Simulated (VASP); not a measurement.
# AlO2 (R-3m) in VASP: a series of runs

Runs on AlO2. Level: PBE. Tasks: relaxation of cell and atoms, single point.

Everything below comes from runs of VASP 6.6.1. Logs are shortened: lines on timing, memory, paths and dates and some standing lists are left out, and cuts for length are marked.

**1. The cell of the first run**

The structure is trigonal, space group R-3m (No. 166). The conventional cell has a = 2.610 Å, b = 2.610 Å, c = 18.511 Å, α = 90.00°, β = 90.00°, γ = 120.00°. Within 2.7 Å of Al (site symmetry -3m) lie 6 O at 1.93 Å and 6 Al at 2.61 Å. O (site symmetry 3m) has 3 Al at 1.93 Å and 6 O at 2.61 Å within 2.7 Å.

The cell was generated, and may not be a known phase.

**2. Relaxation of cell and atoms, PBE**

Contents of INCAR:

```
SYSTEM = AlO2
  ALGO = Normal
  EDIFF = 1E-7
  EDIFFG = -0.04
  ENCUT = 600
  GGA = PE
  IBRION = 2
  ISIF = 3
  ISMEAR = 0
  LASPH = .TRUE.
  LCHARG = .FALSE.
  LREAL = .FALSE.
  LWAVE = .FALSE.
  NELM = 80
  NSW = 90
  PREC = Accurate
  SIGMA = 0.1
```

Contents of KPOINTS:

```
k-points
0
G
  6 6 6
  0 0 0
```

Contents of POSCAR:

```
AlO2
1.0
    1.3047563200      0.7533014100      6.1704618300
   -1.3047563200      0.7533014100      6.1704618300
    0.0000000000     -1.5066028300      6.1704618300
Al O
1 2
Direct
    0.0000000000      0.0000000000      0.0000000000
    0.6012399800      0.6012399800      0.6012399800
    0.3987600200      0.3987600200      0.3987600200
```

Potentials or basis: VASP PAW PBE potentials, release 64 (Al, O).

Run with:

```console
> cat potpaw_PBE.64/Al/POTCAR potpaw_PBE.64/O/POTCAR > POTCAR
> mpirun -np 1 vasp_std > vasp.out
```

OUTCAR:

```text
SYSTEM = AlO2
   EDIFF = 1E-7
   EDIFFG = -0.04
   ENCUT = 600
   GGA = PE
   IBRION = 2
   ISIF = 3
   ISMEAR = 0
   LASPH = .TRUE.
   LREAL = .FALSE.
   NELM = 80
   NSW = 90
   PREC = Accurate

 ion  position               nearest neighbor table
   1  0.000  0.000  0.000-   2 1.93   2 1.93   3 1.93   3 1.93   2 1.93   3 1.93
   2  0.601  0.601  0.601-   1 1.93   1 1.93   1 1.93
   3  0.399  0.399  0.399-   1 1.93   1 1.93   1 1.93

  LATTYP: Found a trigonal (rhomboedric) cell.
 ALAT       =     6.3517282108
 COS(alpha) =     0.9156072767

  Lattice vectors:

 A1 = (   1.3047563200,   0.7533014100,   6.1704618300)
 A2 = (  -1.3047563200,   0.7533014100,   6.1704618300)
 A3 = (   0.0000000000,  -1.5066028300,   6.1704618300)

Analysis of symmetry for initial positions (statically):
=====================================================================
 Subroutine PRICEL returns:
 Original cell was already a primitive cell.

 Routine SETGRP: Setting up the symmetry group for a
 trigonal (rhombohedral) supercell.

 Subroutine GETGRP returns: Found 12 space group operations
 (whereof 12 operations were pure point group operations)
 out of a pool of 12 trial point group operations.

The static configuration has the point symmetry D_3d.

Analysis of symmetry for dynamics (positions and initial velocities):
=====================================================================
 Subroutine PRICEL returns:
 Original cell was already a primitive cell.

 Routine SETGRP: Setting up the symmetry group for a
 trigonal (rhombohedral) supercell.

 Subroutine GETGRP returns: Found 12 space group operations
 (whereof 12 operations were pure point group operations)
 out of a pool of 12 trial point group operations.

The dynamic configuration has the point symmetry D_3d.

 Subroutine INISYM returns: Found 12 space group operations
 (whereof 12 operations are pure point group operations),
 and found     1 'primitive' translations

----------------------------------------------------------------------------------------

                                     Primitive cell

  volume of cell :      36.3887

  direct lattice vectors                    reciprocal lattice vectors
     1.304756320  0.753301410  6.170461830     0.383213319  0.221248313  0.054020808
    -1.304756320  0.753301410  6.170461830    -0.383213319  0.221248313  0.054020808
     0.000000000 -1.506602830  6.170461830     0.000000000 -0.442496625  0.054020808

  length of vectors
     6.351728211  6.351728211  6.351728212     0.445781910  0.445781910  0.445781910

  position of ions in fractional coordinates (direct lattice)
     0.000000000  0.000000000  0.000000000
     0.601239980  0.601239980  0.601239980
     0.398760020  0.398760020  0.398760020

  ion indices of the primitive-cell ions
   primitive index   ion index
                 1           1
                 2           2
                 3           3

----------------------------------------------------------------------------------------

 KPOINTS: k-points

Automatic generation of k-mesh.
 Grid dimensions read from file:
 generate k-points for:    6    6    6

 Generating k-lattice:

  Cartesian coordinates                     Fractional coordinates (reciprocal lattice)
     0.063868887  0.036874719  0.009003468     0.166666667 -0.000000000  0.000000000
    -0.063868887  0.036874719  0.009003468    -0.000000000  0.166666667  0.000000000
     0.000000000 -0.073749438  0.009003468     0.000000000  0.000000000  0.166666667

  Length of vectors
     0.074296985  0.074296985  0.074296985

  Shift w.r.t. Gamma in fractional coordinates (k-lattice)
     0.000000000  0.000000000  0.000000000

 Subroutine IBZKPT returns following result:
 ===========================================

 Found     32 irreducible k-points:

 Following reciprocal coordinates:
            Coordinates               Weight
  0.000000  0.000000  0.000000      1.000000
  0.166667  0.000000  0.000000      6.000000
  0.333333 -0.000000  0.000000      6.000000
  0.500000  0.000000  0.000000      3.000000
  0.166667  0.166667  0.000000      6.000000
  0.333333  0.166667  0.000000     12.000000
[... 16 lines left out ...]
  0.500000  0.500000  0.166667      6.000000
 -0.333333  0.500000  0.166667     12.000000
 [... further k-points ...]
   k-points           NKPTS =     32   k-points in BZ     NKDIM =     32   number of bands    NBANDS=     11
   number of dos      NEDOS =    301   number of ions     NIONS =      3
   total plane-waves  NPLWV = 157464
   dimension x,y,z NGX =    54 NGY =   54 NGZ =   54
   dimension x,y,z NGXF=   108 NGYF=  108 NGZF=  108
   ions per type =               1   2
   NGX,Y,Z   is equivalent  to a cutoff of  14.13, 14.13, 14.13 a.u.
   NGXF,Y,Z  is equivalent  to a cutoff of  28.27, 28.27, 28.27 a.u.
 SYSTEM =  AlO2
   PREC   = accura    normal or accurate (medium, high low for compatibility)
   ISTART =      0    job   : 0-new  1-cont  2-samecut
   ICHARG =      2    charge: 1-file 2-atom 10-const
   ISPIN  =      1    spin polarized calculation?
   LNONCOLLINEAR =      F non collinear calculations
   LSORBIT =      F    spin-orbit coupling
   LASPH  =      T    aspherical Exc in radial PAW
   ENCUT  =  600.0 eV  44.10 Ry    6.64 a.u.  12.69 12.69 12.69*2*pi/ulx,y,z
   NELM   =     80;   NELMIN=  2; NELMDL= -5     # of ELM steps
   EDIFF  = 0.1E-06   stopping-criterion for ELM
   LREAL  =      F    real-space projection
   EDIFFG = -.4E-01   stopping-criterion for IOM
   NSW    =     90    number of steps for IOM
   IBRION =      2    ionic relax: 0-MD 1-quasi-New 2-CG
   NFREE  =      1    steps in history (QN), initial steepest desc. (CG)
   ISIF   =      3    stress and relaxation
   ISYM   =      2    0-nonsym 1-usesym 2-fastsym
   POTIM  = 0.5000    time-step for ionic-motion
   TEBEG  =    0.0;   TEEND  =   0.0 temperature during run
   PSTRESS=    0.0 pullay stress
   NELECT =      15.0000    total number of electrons
   NUPDOWN=      -1.0000    fix difference up-down
   EMIN   =  10.00;   EMAX   =-10.00  energy-range for DOS
   EFERMI =   0.00;   METHOD = LEGACY
   ISMEAR =     0;   SIGMA  =   0.10  broadening in eV -4-tet -1-fermi 0-gaus
   EFERMI_NEDOS =   21; number of points for ismear=-14 and -15
   IALGO  =     38    algorithm
   IMIX   =      4    mixing-type and parameters
     AMIX     =   0.40;   BMIX     =  1.00
     AMIX_MAG =   1.60;   BMIX_MAG =  1.00
  volume/ion in A,a.u.               =      12.13        81.85
  Fermi-wavevector in a.u.,A,eV,Ry     =   1.218380  2.302405 20.197177  1.484451
  Thomas-Fermi vector in A             =   2.353669
   LORBIT       =      0    0 simple, 1 ext, 2 COOP (PROOUT), +10 PAW based schemes
   GGA     = PE    functional components
   LHFCALC =     F    Hartree Fock is set to
   AEXX    =    0.0000 exact exchange contribution
   IVDW    =     0    specifies the selected vdW correction
   LEPSILON=     F    determine dielectric tensor
   LRPA    =     F    only Hartree local field effects (RPA)
 conjugate gradient relaxation of ions
 non-spin polarized calculation
 Gauss-broadening in eV      SIGMA  =   0.10
  energy-cutoff  :      600.00
  volume of cell :       36.39
 maximum number of plane-waves:      1226
 NGX is ok and might be reduce to    54

--------------------------------------- Ionic step        1  -------------------------------------------

 number of electron      14.9999999 magnetization

 Free energy of the ion-electron system (eV)
  ---------------------------------------------------
  ext. energy  EPLUGINS =         0.00000000
  ---------------------------------------------------
  free energy    TOTEN  =       -18.12780482 eV

  energy without entropy =      -18.11031998  energy(sigma->0) =      -18.11906240

------------------------ aborting loop because EDIFF is reached ----------------------------------------

  FORCE on cell =-STRESS in cart. coord.  units (eV):
  Direction    XX          YY          ZZ          XY          YZ          ZX
  --------------------------------------------------------------------------------------
  -------------------------------------------------------------------------------------
  Total        4.0752158      4.0752159     -4.9586151      0.0000000      0.0000000      0.0000000
  in kB      179.4295992    179.4295996   -218.3251999      0.0000000      0.0000001      0.0000000
  external PRESSURE =      46.8446663 kB  Pullay stress =       0.0000000 kB
[... 92 lines left out ...]
  FREE ENERGIE OF THE ION-ELECTRON SYSTEM (eV)
  ---------------------------------------------------
  free  energy   TOTEN  =       -19.5596328368 eV

  energy  without entropy=      -19.5369239620  energy(sigma->0) =      -19.54827840

 E-fermi :   1.8488     XC(G=0):  -9.8404

 val. band max:        1.8319929797   @ k =  -0.3333   0.3333   0.0000
 cond. band min:       1.8596294843   @ k =   0.5000   0.3333   0.1667
 fundamental gap:      0.0276365046
 Fermi energy:         1.8487879065

 k-point     1 :       0.0000    0.0000    0.0000
  band No.  band energies     occupation
      1     -17.0116      2.00000
      2     -14.1881      2.00000
      3      -1.9946      2.00000
      4       0.3626      2.00000
      5       0.3626      2.00000
      6       1.4470      2.00000
      7       1.4470      2.00000
      8       2.0218      0.01444
      9       8.7203      0.00000
     10      11.8520      0.00000
     11      16.1518      0.00000
[... 309 lines left out ...]
 k-point    24 :      -0.3333    0.5000    0.1667
  band No.  band energies     occupation
      1     -15.2068      2.00000
      2     -14.4262      2.00000
      3      -3.1676      2.00000
      4      -2.2476      2.00000
      5      -1.3534      2.00000
      6       0.4720      2.00000
      7       1.3066      2.00000
      8       1.4629      2.00000
      9      13.1558      0.00000
     10      13.8834      0.00000
     11      15.7644      0.00000

 [... further k-points ...]

[... ionic steps 4 to 29 ...]

--------------------------------------- Ionic step       30  -------------------------------------------

 number of electron      15.0000000 magnetization

------------------------ aborting loop because EDIFF is reached ----------------------------------------

  FORCE on cell =-STRESS in cart. coord.  units (eV):
  Direction    XX          YY          ZZ          XY          YZ          ZX
  --------------------------------------------------------------------------------------
  -------------------------------------------------------------------------------------
  Total       -0.1061062     -0.1061062      0.2305757     -0.0000000     -0.0000000     -0.0000000
  in kB       -5.7510977     -5.7510977     12.4975047     -0.0000000     -0.0000000     -0.0000000
  external PRESSURE =       0.3317697 kB  Pullay stress =       0.0000000 kB
[... 59 lines left out ...]
  energy  without entropy=      -19.8548329495  energy(sigma->0) =      -19.85800133

--------------------------------------- Ionic step       32  -------------------------------------------

 number of electron      15.0000000 magnetization

 Free energy of the ion-electron system (eV)
  ---------------------------------------------------
  ext. energy  EPLUGINS =         0.00000000
  ---------------------------------------------------
  free energy    TOTEN  =       -19.86151156 eV

  energy without entropy =      -19.85518960  energy(sigma->0) =      -19.85835058

 E-fermi :   4.0470     XC(G=0): -10.6890

 val. band max:        3.8944218472   @ k =   0.5000   0.1667   0.1667
 cond. band min:       4.0721713889   @ k =  -0.3333   0.1667   0.1667
 fundamental gap:      0.1777495417
 Fermi energy:         4.0469917147

 k-point     1 :       0.0000    0.0000    0.0000
  band No.  band energies     occupation
      1     -15.5338      2.00000
      2     -12.3343      2.00000
      3      -1.4339      2.00000
      4       2.0955      2.00000
      5       2.0955      2.00000
      6       2.7261      2.00000
      7       2.7261      2.00000
      8       4.6872      0.00000
      9       9.8278      0.00000
     10      13.6315      0.00000
     11      19.5701      0.00000
[... 352 lines left out ...]
  FREE ENERGIE OF THE ION-ELECTRON SYSTEM (eV)
  ---------------------------------------------------
  free  energy   TOTEN  =       -19.8615115611 eV

  energy  without entropy=      -19.8551896019  energy(sigma->0) =      -19.85835058

 reached required accuracy - stopping structural energy minimisation
```

Wall time 28 min (1 thread of Intel Xeon Platinum 8259CL at 2.50GHz (Skylake/Cascade Lake), shared host); peak memory 0.42 GiB.

Results:

```
Free energy                           : -19.8615 eV
Relaxed volume                        : 9.85 Å³/atom
Relaxed cell                          : a = 4.351 Å, b = 4.351 Å, c = 4.351 Å, α = 39.16°, β = 39.16°, γ = 39.16°
Space group after relaxing (to 0.1 Å) : R-3m (No. 166)
Energy gained by relaxing             : 577.9 meV/atom
Ionic steps                           : 32
Pressure after relaxing               : 0.1 GPa
Band gap on the k mesh                : zero (an odd number of electrons rules out a gap without spin polarisation)
```

Forces on the atoms (eV/Å):
```
Al   0.000  0.000  0.000
O    0.000  0.000 -0.002
O    0.000  0.000  0.002
```

Step by step:
| step | energy change (eV) | largest force (eV/Å) | pressure (GPa) | volume (Å³) |
| --- | --- | --- | --- | --- |
| 1 | 0.0000 | 2.0148 | 4.68 | 36.39 |
| 2 | -1.0918 | 1.3074 | 1.91 | 38.02 |
| 3 | -1.4318 | 0.1743 | 0.94 | 38.91 |
| 4 | -1.4315 | 0.2754 | 0.90 | 38.94 |
| 5 | -1.4314 | 0.0765 | -2.37 | 39.49 |
| 6 | -1.4340 | 0.0980 | -0.75 | 39.21 |
| 7 | -1.4364 | 0.0492 | -0.61 | 38.94 |
| 8 | -1.4393 | 0.0736 | -0.18 | 38.25 |
| 9 | -1.4404 | 0.0658 | -0.13 | 38.14 |
| 10 | -1.4438 | 0.0406 | 0.06 | 37.82 |
| 11 | -1.4514 | 0.0181 | 0.45 | 37.17 |
| 12 | -1.4703 | 0.1671 | 1.38 | 35.89 |
| 13 | -1.5228 | 0.5730 | 3.96 | 33.35 |
| 14 | -1.5959 | 1.5994 | 15.40 | 28.38 |
| 15 | -1.5961 | 1.5971 | 15.44 | 28.36 |
| 16 | -1.5967 | 1.5898 | 15.56 | 28.30 |
| 17 | -1.5975 | 1.5737 | 15.82 | 28.20 |
| 18 | -1.5975 | 1.5359 | 16.42 | 27.98 |
| 19 | -1.5977 | 1.5506 | 16.21 | 28.06 |
| 20 | -1.5988 | 1.5445 | 16.14 | 28.06 |
| 21 | -1.6018 | 1.5261 | 15.93 | 28.08 |
| 22 | -1.6078 | 1.4895 | 15.51 | 28.11 |
| 23 | -1.6194 | 1.4167 | 14.70 | 28.18 |
| 24 | -1.6407 | 1.2731 | 13.09 | 28.31 |
| 25 | -1.6763 | 0.9939 | 10.02 | 28.57 |
| 26 | -1.7210 | 0.4652 | 4.35 | 29.11 |
| 27 | -1.7136 | 0.4824 | -5.25 | 30.19 |
| 28 | -1.7329 | 0.0185 | -0.25 | 29.59 |
| 29 | -1.7329 | 0.0460 | 0.02 | 29.56 |
| 30 | -1.7330 | 0.0415 | 0.03 | 29.56 |
| 31 | -1.7334 | 0.0283 | 0.08 | 29.55 |
| 32 | -1.7337 | 0.0023 | 0.15 | 29.54 |

Final structure:
```
Al O
1.0
     1.45802    0.84179    4.01179
    -1.45802    0.84179    4.01179
     0.00000   -1.68357    4.01179
Al O
1 2
Direct
  0.00000 0.00000 0.00000
  0.59087 0.59087 0.59087
  0.40913 0.40913 0.40913
```

Caveat: the k points lie up to 0.42 Å⁻¹ apart in the final cell, too coarse for converged energies and pressures of a metal; the volume moved by over 15 % at a fixed basis, so the end points are rough; an odd number of electrons without spin polarisation forces a metal; a magnetic or distorted state may lie lower.

[end of part 1 of 2]

The gap in the log of VASP goes by the Fermi energy; the results here count the filled bands.